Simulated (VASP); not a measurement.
# Al2Si (P4/mmm) in VASP: notebook

The runs below take Al2Si through single point, relaxation of cell and atoms, with PBE.

Program: VASP 6.6.1. These are calculated values, not measurements. Logs are shortened: lines on timing, memory, paths and dates and some standing lists are left out, and cuts for length are marked.

**1. The cell of the first run**

It takes space group P4/mmm (No. 123, tetragonal). The conventional cell has a = 3.258 Å, b = 3.258 Å, c = 5.358 Å, α = 90.00°, β = 90.00°, γ = 90.00°. Al (site symmetry 4mm) has 6 Al at 2.61 to 3.26 Å and 4 Si at 2.68 Å within 3.4 Å. Within 3.5 Å of Si (site symmetry 4/mmm) lie 8 Al at 2.68 Å and 4 Si at 3.26 Å.

The cell was generated, and may not be a known phase.

**2. Single point, PBE**

File INCAR:

```
PREC = Accurate ; ENCUT = 500
EDIFF = 1E-6 ; ISMEAR = 0
SIGMA = 0.1 ; LREAL = F
LASPH = T ; NELM = 120
ALGO = Normal ; ISIF = 2
LWAVE = F ; LCHARG = F
GGA = PE ; NBANDS = 12
GGA_COMPAT = F
```

File KPOINTS:

```
regular mesh
0
Gamma
  14 14 8
```

File POSCAR:

```
Al2Si
1.0
    3.2575323365      0.0000000000      0.0000000000
    0.0000000000      3.2575323365      0.0000000000
    0.0000000000      0.0000000000      5.3583018327
Al Si
2 1
Direct
    0.5000000000      0.5000000000      0.2560692651
    0.5000000000      0.5000000000      0.7439307349
    0.0000000000      0.0000000000      0.0000000000
```

Potentials or basis: VASP PAW PBE potentials, release 64 (Al, Si).

On the command line:

```console
$ cat potpaw_PBE.64/Al/POTCAR potpaw_PBE.64/Si/POTCAR > POTCAR
$ mpirun -np 1 vasp_std > vasp.out
```

OUTCAR:

```text
PREC = Accurate
   ENCUT = 500
   EDIFF = 1E-6
   ISMEAR = 0
   LREAL = F
   LASPH = T
   NELM = 120
   ISIF = 2
   GGA = PE

 ion  position               nearest neighbor table
   1  0.500  0.500  0.256-   2 2.61   3 2.68   3 2.68   3 2.68   3 2.68   2 2.74
   2  0.500  0.500  0.744-   1 2.61   3 2.68   3 2.68   3 2.68   3 2.68   1 2.74
   3  0.000  0.000  0.000-   1 2.68   2 2.68   1 2.68   2 2.68   1 2.68   2 2.68   1 2.68   2 2.68

  LATTYP: Found a simple tetragonal cell.
 ALAT       =     3.2575323365
 C/A-ratio  =     1.6448959762

  Lattice vectors:

 A1 = (   3.2575323365,   0.0000000000,   0.0000000000)
 A2 = (   0.0000000000,   3.2575323365,   0.0000000000)
 A3 = (   0.0000000000,   0.0000000000,   5.3583018327)

Analysis of symmetry for initial positions (statically):
=====================================================================
 Subroutine PRICEL returns:
 Original cell was already a primitive cell.

 Routine SETGRP: Setting up the symmetry group for a
 simple tetragonal supercell.

 Subroutine GETGRP returns: Found 16 space group operations
 (whereof 16 operations were pure point group operations)
 out of a pool of 16 trial point group operations.

The static configuration has the point symmetry D_4h.

Analysis of symmetry for dynamics (positions and initial velocities):
=====================================================================
 Subroutine PRICEL returns:
 Original cell was already a primitive cell.

 Routine SETGRP: Setting up the symmetry group for a
 simple tetragonal supercell.

 Subroutine GETGRP returns: Found 16 space group operations
 (whereof 16 operations were pure point group operations)
 out of a pool of 16 trial point group operations.

The dynamic configuration has the point symmetry D_4h.

 Subroutine INISYM returns: Found 16 space group operations
 (whereof 16 operations are pure point group operations),
 and found     1 'primitive' translations

----------------------------------------------------------------------------------------

                                     Primitive cell

  volume of cell :      56.8597

  direct lattice vectors                    reciprocal lattice vectors
     3.257532337  0.000000000  0.000000000     0.306980836  0.000000000  0.000000000
     0.000000000  3.257532337  0.000000000     0.000000000  0.306980836  0.000000000
     0.000000000  0.000000000  5.358301833     0.000000000  0.000000000  0.186626292

  length of vectors
     3.257532337  3.257532337  5.358301833     0.306980836  0.306980836  0.186626292

  position of ions in fractional coordinates (direct lattice)
     0.500000000  0.500000000  0.256069265
     0.500000000  0.500000000  0.743930735
     0.000000000  0.000000000  0.000000000

  ion indices of the primitive-cell ions
   primitive index   ion index
                 1           1
                 2           2
                 3           3

----------------------------------------------------------------------------------------

 KPOINTS: regular mesh

Automatic generation of k-mesh.
 Grid dimensions read from file:
 generate k-points for:   14   14    8

 Generating k-lattice:

  Cartesian coordinates                     Fractional coordinates (reciprocal lattice)
     0.021927203  0.000000000  0.000000000     0.071428571  0.000000000  0.000000000
     0.000000000  0.021927203  0.000000000     0.000000000  0.071428571  0.000000000
     0.000000000  0.000000000  0.023328286     0.000000000  0.000000000  0.125000000

  Length of vectors
     0.021927203  0.021927203  0.023328286

  Shift w.r.t. Gamma in fractional coordinates (k-lattice)
     0.000000000  0.000000000  0.000000000

 Subroutine IBZKPT returns following result:
 ===========================================

 Found    180 irreducible k-points:

 Following reciprocal coordinates:
            Coordinates               Weight
  0.000000  0.000000  0.000000      1.000000
  0.071429  0.000000  0.000000      4.000000
  0.142857  0.000000  0.000000      4.000000
  0.214286  0.000000  0.000000      4.000000
  0.285714  0.000000  0.000000      4.000000
  0.357143  0.000000  0.000000      4.000000
[... 16 lines left out ...]
  0.285714  0.214286  0.000000      8.000000
  0.357143  0.214286  0.000000      8.000000
 [... further k-points ...]
   k-points           NKPTS =    180   k-points in BZ     NKDIM =    180   number of bands    NBANDS=     12
   number of dos      NEDOS =    301   number of ions     NIONS =      3
   total plane-waves  NPLWV =  23040
   dimension x,y,z NGX =    24 NGY =   24 NGZ =   40
   dimension x,y,z NGXF=    48 NGYF=   48 NGZF=   80
   ions per type =               2   1
   NGX,Y,Z   is equivalent  to a cutoff of  12.25, 12.25, 12.41 a.u.
   NGXF,Y,Z  is equivalent  to a cutoff of  24.50, 24.50, 24.82 a.u.
 SYSTEM =  unknown system
   PREC   = accura    normal or accurate (medium, high low for compatibility)
   ISTART =      0    job   : 0-new  1-cont  2-samecut
   ICHARG =      2    charge: 1-file 2-atom 10-const
   ISPIN  =      1    spin polarized calculation?
   LNONCOLLINEAR =      F non collinear calculations
   LSORBIT =      F    spin-orbit coupling
   LASPH  =      T    aspherical Exc in radial PAW
   ENCUT  =  500.0 eV  36.75 Ry    6.06 a.u.   5.94  5.94  9.77*2*pi/ulx,y,z
   NELM   =    120;   NELMIN=  2; NELMDL= -5     # of ELM steps
   EDIFF  = 0.1E-05   stopping-criterion for ELM
   LREAL  =      F    real-space projection
   EDIFFG = 0.1E-04   stopping-criterion for IOM
   NSW    =      0    number of steps for IOM
   IBRION =     -1    ionic relax: 0-MD 1-quasi-New 2-CG
   NFREE  =      0    steps in history (QN), initial steepest desc. (CG)
   ISIF   =      2    stress and relaxation
   ISYM   =      2    0-nonsym 1-usesym 2-fastsym
   POTIM  = 0.5000    time-step for ionic-motion
   TEBEG  =    0.0;   TEEND  =   0.0 temperature during run
   PSTRESS=    0.0 pullay stress
   NELECT =      10.0000    total number of electrons
   NUPDOWN=      -1.0000    fix difference up-down
   EMIN   =  10.00;   EMAX   =-10.00  energy-range for DOS
   EFERMI =   0.00;   METHOD = LEGACY
   ISMEAR =     0;   SIGMA  =   0.10  broadening in eV -4-tet -1-fermi 0-gaus
   EFERMI_NEDOS =   21; number of points for ismear=-14 and -15
   IALGO  =     38    algorithm
   IMIX   =      4    mixing-type and parameters
     AMIX     =   0.40;   BMIX     =  1.00
     AMIX_MAG =   1.60;   BMIX_MAG =  1.00
  volume/ion in A,a.u.               =      18.95       127.90
  Fermi-wavevector in a.u.,A,eV,Ry     =   0.917220  1.733294 11.446467  0.841292
  Thomas-Fermi vector in A             =   2.042164
   LORBIT       =      0    0 simple, 1 ext, 2 COOP (PROOUT), +10 PAW based schemes
   GGA     = PE    functional components
   LHFCALC =     F    Hartree Fock is set to
   AEXX    =    0.0000 exact exchange contribution
   IVDW    =     0    specifies the selected vdW correction
   LEPSILON=     F    determine dielectric tensor
   LRPA    =     F    only Hartree local field effects (RPA)
 non-spin polarized calculation
 Gauss-broadening in eV      SIGMA  =   0.10
  energy-cutoff  :      500.00
  volume of cell :       56.86
 maximum number of plane-waves:      1476
 NGX is ok and might be reduce to    24

 number of electron      10.0000001 magnetization

 Free energy of the ion-electron system (eV)
  ---------------------------------------------------
  ext. energy  EPLUGINS =         0.00000000
  ---------------------------------------------------
  free energy    TOTEN  =       -12.12762740 eV

  energy without entropy =      -12.12200268  energy(sigma->0) =      -12.12481504

 E-fermi :   6.5667     XC(G=0):  -9.6423

 val. band max:        6.5601918365   @ k =   0.4286   0.0000   0.2500
 cond. band min:       6.5737826561   @ k =   0.1429   0.0714   0.5000
 fundamental gap:      0.0135908196
 Fermi energy:         6.5667257405

 k-point     1 :       0.0000    0.0000    0.0000
  band No.  band energies     occupation
      1      -5.1494      2.00000
      2       0.7892      2.00000
      3       1.6646      2.00000
      4       7.0542      0.00000
      5       7.0542      0.00000
      6       9.3497      0.00000
      7       9.5839      0.00000
      8      12.9385      0.00000
      9      12.9385      0.00000
     10      13.6278      0.00000
     11      14.1487      0.00000
     12      14.1487      0.00000

 k-point     2 :       0.0714    0.0000    0.0000
  band No.  band energies     occupation
      1      -5.0800      2.00000
      2       0.8578      2.00000
      3       1.7226      2.00000
      4       6.1391      2.00000
      5       7.1152      0.00000
      6       9.5189      0.00000
      7      10.4906      0.00000
      8      11.8782      0.00000
      9      13.0003      0.00000
     10      13.0684      0.00000
     11      13.9123      0.00000
     12      14.1766      0.00000

 k-point     3 :       0.1429    0.0000    0.0000
  band No.  band energies     occupation
      1      -4.8721      2.00000
      2       1.0632      2.00000
      3       1.8877      2.00000
      4       4.6795      2.00000
      5       7.2978      0.00000
      6       9.7255      0.00000
      7      10.4014      0.00000
      8      11.4671      0.00000
      9      12.4752      0.00000
     10      13.1859      0.00000
     11      14.1351      0.00000
     12      14.2162      0.00000
[... 286 lines left out ...]
 k-point    23 :       0.2857    0.2143    0.0000
  band No.  band energies     occupation
      1      -3.4271      2.00000
      2       2.1513      2.00000
      3       2.4847      2.00000
      4       3.3137      2.00000
      5       4.3540      2.00000
      6       8.1871      0.00000
      7       9.1168      0.00000
      8       9.9870      0.00000
      9       9.9884      0.00000
     10      11.3374      0.00000
     11      15.2465      0.00000
     12      15.2509      0.00000

 k-point    24 :       0.3571    0.2143    0.0000
  band No.  band energies     occupation
      1      -2.8179      2.00000
      2       1.0148      2.00000
      3       3.0785      2.00000
      4       3.7137      2.00000
      5       4.9019      2.00000
      6       6.9667      0.00000
      7       8.0315      0.00000
      8       8.8276      0.00000
      9      10.5366      0.00000
     10      11.7335      0.00000
     11      14.2352      0.00000
     12      15.6086      0.00000

 [... further k-points ...]

------------------------ aborting loop because EDIFF is reached ----------------------------------------

  FORCE on cell =-STRESS in cart. coord.  units (eV):
  Direction    XX          YY          ZZ          XY          YZ          ZX
  --------------------------------------------------------------------------------------
  -------------------------------------------------------------------------------------
  Total       -0.0029083     -0.0029083     -0.0238320      0.0000000      0.0000000      0.0000000
  in kB       -0.0819489     -0.0819489     -0.6715307      0.0000000      0.0000000      0.0000000
  external PRESSURE =      -0.2784762 kB  Pullay stress =       0.0000000 kB

 VOLUME and BASIS-vectors are now :
 -----------------------------------------------------------------------------
  energy-cutoff  :      500.00
  volume of cell :       56.86
      direct lattice vectors                 reciprocal lattice vectors
     3.257532337  0.000000000  0.000000000     0.306980836  0.000000000  0.000000000
     0.000000000  3.257532337  0.000000000     0.000000000  0.306980836  0.000000000
     0.000000000  0.000000000  5.358301833     0.000000000  0.000000000  0.186626292

 POSITION                                       TOTAL-FORCE (eV/Angst)
 -----------------------------------------------------------------------------------
      1.62877      1.62877      1.37210         0.000000      0.000000     -0.002475
      1.62877      1.62877      3.98621         0.000000     -0.000000      0.002475
      0.00000      0.00000      0.00000        -0.000000      0.000000      0.000000
 -----------------------------------------------------------------------------------
    total drift:                               -0.000000     -0.000000      0.000000

  FREE ENERGIE OF THE ION-ELECTRON SYSTEM (eV)
  ---------------------------------------------------
  free  energy   TOTEN  =       -12.1276273999 eV

  energy  without entropy=      -12.1220026843  energy(sigma->0) =      -12.12481504
```

Run time: 54 s. Hardware: 1 thread of Intel Xeon 8259CL, shared host; peak memory 0.23 GiB.

Results:

```
Free energy            : -12.1276 eV
Pressure               : 0.0 GPa
Band gap on the k mesh : zero (bands 5 and 6 overlap by 4.90 eV)
```

Forces on the atoms (eV/Å):
```
Al   0.000  0.000 -0.002
Al   0.000  0.000  0.002
Si   0.000  0.000  0.000
```

**3. Relaxation of cell and atoms, PBE**

This run uses another cell than the first one, of 18.50 Å³/atom.

File INCAR:

```
PREC = Accurate
ENCUT = 500
EDIFF = 1E-7
ISMEAR = 0
SIGMA = 0.1
LREAL = False
LASPH = True
NELM = 120
ALGO = Normal
ISIF = 3
LWAVE = False
LCHARG = False
GGA = PE
IBRION = 2
NSW = 100
EDIFFG = -0.01
GGA_COMPAT = False
NELMIN = 4
```

File KPOINTS:

```
Automatic mesh
0
Gamma
  14 14 8
```

File POSCAR:

```
Al2Si
1.0
    3.1949220930      0.0000000000      0.0000000000
    0.0000000000      3.1949220930      0.0000000000
    0.0000000000      0.0000000000      5.4381454445
Al Si
2 1
Direct
    0.5000000000      0.5000000000      0.2627382952
    0.5000000000      0.5000000000      0.7372617048
    0.0000000000      0.0000000000      0.0000000000
```

Potentials or basis: VASP PAW PBE potentials, release 64 (Al, Si).

On the command line:

```console
$ cat potpaw_PBE.64/Al/POTCAR potpaw_PBE.64/Si/POTCAR > POTCAR
$ mpirun -np 1 vasp_std > vasp.out
```

Run time: 4.2 min. Hardware: 1 thread of Intel Xeon 8259CL, shared host; peak memory 0.23 GiB.

The run converged. Its results:

* Free energy: -12.1275 eV
* Relaxed volume: 18.97 Å³/atom
* Relaxed cell: a = 3.259 Å, b = 3.259 Å, c = 5.357 Å, α = 90.00°, β = 90.00°, γ = 90.00°
* Space group after relaxing (to 0.1 Å): P4/mmm (No. 123)
* Energy gained by relaxing: 4.5 meV/atom
* Ionic steps: 10
* Pressure after relaxing: -0.1 GPa
* Band gap on the k mesh: zero (bands 5 and 6 overlap by 4.90 eV)

Step by step:
| step | energy change (eV) | largest force (eV/Å) | pressure (GPa) | volume (Å³) |
| --- | --- | --- | --- | --- |
| 1 | 0.0000 | 0.1792 | 0.69 | 55.51 |
| 2 | -0.0040 | 0.1133 | 0.02 | 56.15 |
| 3 | -0.0045 | 0.0760 | -0.35 | 56.52 |
| 4 | -0.0079 | 0.0257 | -0.22 | 56.63 |
| 5 | -0.0109 | 0.1730 | 0.05 | 56.88 |
| 6 | -0.0112 | 0.0849 | -0.04 | 56.80 |
| 7 | -0.0113 | 0.1098 | -0.01 | 56.83 |
| 8 | -0.0132 | 0.0325 | 0.03 | 56.87 |
| 9 | -0.0133 | 0.0404 | 0.03 | 56.86 |
| 10 | -0.0134 | 0.0017 | -0.06 | 56.90 |

Final structure:
```
Al Si
1.0
     3.25885    0.00000    0.00000
     0.00000    3.25885    0.00000
     0.00000    0.00000    5.35749
Al Si
2 1
Cartesian
  1.6294 1.6294 1.3714
  1.6294 1.6294 3.9861
  3.2589 0.0000 0.0000
```

Levels at points of the mesh, in eV from the Fermi level:
| k point | band 3 | band 4 | band 5 | band 6 | band 7 | band 8 |
| --- | --- | --- | --- | --- | --- | --- |
| (0.00, 0.00, 0.00) | -4.90 | 0.48 | 0.48 | 2.77 | 3.01 | 6.37 |
| (0.50, 0.00, 0.00) | -2.88 | -2.56 | -1.91 | -0.07 | 2.87 | 4.34 |
| (0.50, 0.50, 0.00) | -4.85 | -4.43 | -0.33 | -0.09 | 0.78 | 0.78 |
| (0.00, 0.00, 0.50) | -0.43 | 0.64 | 0.64 | 1.28 | 3.09 | 3.37 |
| (0.50, 0.00, 0.50) | -5.02 | -4.15 | 2.86 | 2.95 | 3.90 | 4.17 |
| (0.50, 0.50, 0.50) | -4.61 | -3.77 | -2.33 | -1.07 | -1.07 | -0.81 |

(Part 1 of 2 ends here.)
